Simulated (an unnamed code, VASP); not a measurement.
**Two plane-wave programs on Ta7Ti**

```
CELL_PARAMETERS angstrom
1.65952 -2.33566 0.00000
1.65952 2.33566 0.00000
0.00000 0.00000 18.71164
ATOMIC_POSITIONS crystal
Ti 0.00000 0.00000 0.00000
Ta 0.50000 0.50000 0.87624
Ta 0.00000 0.00000 0.75132
Ta 0.50000 0.50000 0.37453
Ta 0.00000 0.00000 0.50000
Ta 0.50000 0.50000 0.62547
Ta 0.50000 0.50000 0.12376
Ta 0.00000 0.00000 0.24868
```

Alike in both runs: functional PBE; k mesh 12 × 12 × 2; occupations gaussian, width 0.1 eV; no spin polarisation.

The unnamed code relaxed the structure, and its values are those at the end. VASP's run is a single point on that final structure, the one shown.

|  | VASP | unnamed code |
| --- | --- | --- |
| version | VASP 6.6.1 | unnamed code |
| potentials or method | VASP PAW PBE potentials, release 64 (Ti_sv, Ta_pv) | scalar-relativistic, plane waves, PAW |
| plane-wave cutoff (eV) | 500 | 420 |
| valence electrons in the cell | 89 | 103 |

```tsv
	VASP	unnamed code	unnamed code less VASP
gap on the k mesh at the Fermi level (eV)	none	none	-
pressure (GPa)	0.1	0.0	-0.05
```

A gap of «none» marks a metal or a gap that the smearing closes. VASP's potentials hold 89 valence electrons a cell and the unnamed code's 103, so a difference there can come from the potentials and not from the codes.

Neither program's run includes spin-orbit coupling.

How long it took:

- unnamed code: 196 s of wall time on 1 thread of an AMD EPYC 7R43 (Zen 3), started by `dft run input.yaml --threads 1 --pin off --max-ram 2560MiB --backend cpu --events-out ev --progress --plain --runs-dir out`.

Each run was timed once on a host shared with other jobs, which can slow it. The unnamed code's time covers its whole relaxation, of 6 steps. The unnamed code was a development build. These times show the scale of the cost.
